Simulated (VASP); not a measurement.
# HoO3 (P4/mmm) in VASP: further runs, part 2 of 2

VASP 6.6.1. The steps go on from the part before.

## (3) Single point, PBE

This run uses another cell than the first one, of 16.65 Å³/atom.

File INCAR:

```
PREC = Accurate
ENCUT = 600
EDIFF = 1E-6
ISMEAR = 0
SIGMA = 0.1
LREAL = F
LASPH = T
NELM = 200
ALGO = Normal
ISIF = 2
LWAVE = F
LCHARG = F
GGA = PE
NBANDS = 22
GGA_COMPAT = F
LMAXMIX = 6
```

File KPOINTS:

```
Automatic mesh
0
Gamma
  6 6 2
```

File POSCAR:

```
HoO3
1.0
    2.9476618300      0.0000000000      0.0000000000
    0.0000000000      2.9476618300      0.0000000000
    0.0000000000      0.0000000000      7.6662390200
Ho O
1 3
Direct
    0.0000000000      0.0000000000      0.0000000000
    0.5000000000      0.5000000000      0.7648133600
    0.0000000000      0.0000000000      0.5000000000
    0.5000000000      0.5000000000      0.2351866400
```

Potentials or basis: VASP PAW PBE potentials, release 64 (Ho_3, O), 4f in core.

Run with:

```
> cat potpaw_PBE.64/Ho_3/POTCAR potpaw_PBE.64/O/POTCAR > POTCAR
> mpirun -np 1 vasp_std > vasp.out
```

OUTCAR:

```text
PREC = Accurate
   ENCUT = 600
   EDIFF = 1E-6
   ISMEAR = 0
   LREAL = F
   LASPH = T
   NELM = 200
   ISIF = 2
   GGA = PE

 ion  position               nearest neighbor table
   1  0.000  0.000  0.000-   2 2.76   4 2.76   2 2.76   4 2.76   2 2.76   4 2.76   2 2.76   4 2.76

   2  0.500  0.500  0.765-   1 2.76   1 2.76   1 2.76   1 2.76
   3  0.000  0.000  0.500-
   4  0.500  0.500  0.235-   1 2.76   1 2.76   1 2.76   1 2.76

  LATTYP: Found a simple tetragonal cell.
 ALAT       =     2.9476618300
 C/A-ratio  =     2.6007864749

  Lattice vectors:

 A1 = (   2.9476618300,   0.0000000000,   0.0000000000)
 A2 = (   0.0000000000,   2.9476618300,   0.0000000000)
 A3 = (   0.0000000000,   0.0000000000,   7.6662390200)

Analysis of symmetry for initial positions (statically):
=====================================================================
 Subroutine PRICEL returns:
 Original cell was already a primitive cell.

[... 164 lines left out ...]
  ---------------------------------------------------
  free energy    TOTEN  =       -17.08309529 eV

  energy without entropy =      -17.01226138  energy(sigma->0) =      -17.04767833

 E-fermi :  -0.8845     XC(G=0):  -9.4996

 val. band max:       -0.8888740339   @ k =   0.3333   0.0000   0.0000
 cond. band min:      -0.8657569606   @ k =   0.5000   0.0000   0.0000
 fundamental gap:      0.0231170733
 Fermi energy:        -0.8844852499

 k-point     1 :       0.0000    0.0000    0.0000
  band No.  band energies     occupation
      1     -24.5448      2.00000
      2     -24.1141      2.00000
      3     -24.1141      2.00000
      4     -17.0731      2.00000
      5     -16.5475      2.00000
      6     -16.2889      2.00000
[... 489 lines left out ...]
     21      10.4943      0.00000
     22      10.4943      0.00000

------------------------ aborting loop because EDIFF is reached ----------------------------------------

  FORCE on cell =-STRESS in cart. coord.  units (eV):
  Direction    XX          YY          ZZ          XY          YZ          ZX
  --------------------------------------------------------------------------------------
  -------------------------------------------------------------------------------------
  Total       -1.0043253     -1.0043253    -17.5711201      0.0000000      0.0000000      0.0000000
  in kB      -24.1572391    -24.1572391   -422.6417142      0.0000000      0.0000000      0.0000000
  external PRESSURE =    -156.9853975 kB  Pullay stress =       0.0000000 kB

 VOLUME and BASIS-vectors are now :
 -----------------------------------------------------------------------------
  energy-cutoff  :      600.00
  volume of cell :       66.61
      direct lattice vectors                 reciprocal lattice vectors
     2.947661830  0.000000000  0.000000000     0.339251942  0.000000000  0.000000000
     0.000000000  2.947661830  0.000000000     0.000000000  0.339251942  0.000000000
     0.000000000  0.000000000  7.666239020     0.000000000  0.000000000  0.130442059

 POSITION                                       TOTAL-FORCE (eV/Angst)
 -----------------------------------------------------------------------------------
      0.00000      0.00000      0.00000         0.000000      0.000000      0.000000
      1.47383      1.47383      5.86324         0.000000     -0.000000      4.208843
      0.00000      0.00000      3.83312         0.000000      0.000000      0.000000
      1.47383      1.47383      1.80300         0.000000      0.000000     -4.208843
 -----------------------------------------------------------------------------------
    total drift:                                0.000000     -0.000000     -0.000000

  FREE ENERGIE OF THE ION-ELECTRON SYSTEM (eV)
  ---------------------------------------------------
  free  energy   TOTEN  =       -17.0830952930 eV

  energy  without entropy=      -17.0122613758  energy(sigma->0) =      -17.04767833
```

It took 50 s on 1 thread of Intel Xeon Platinum 8488C (Sapphire Rapids), shared host; peak memory 0.2 GiB.

Results:

```yaml
Free_energy: -17.0831 eV
Pressure: -15.7 GPa
Largest_force: 4.209 eV/Å
Band_gap_on_the_k_mesh: zero (an odd number of electrons rules out a gap without spin polarisation)
```

Forces in eV/Å, atoms in the order of the input:
```
Ho   0.000  0.000  0.000
O    0.000  0.000  4.209
O    0.000  0.000  0.000
O    0.000  0.000 -4.209
```

Caveat: the k points lie up to 0.41 Å⁻¹ apart, too coarse for converged energies and pressures of a metal; spin-orbit coupling is left out, which moves the levels of the heavy elements; the 4f electrons are frozen in the core, so they carry no moment and show no levels; an odd number of electrons without spin polarisation forces a metal; a magnetic or distorted state may lie lower; the run has no spin polarisation.

The gap in the log of VASP goes by the Fermi energy; the results here count the filled bands.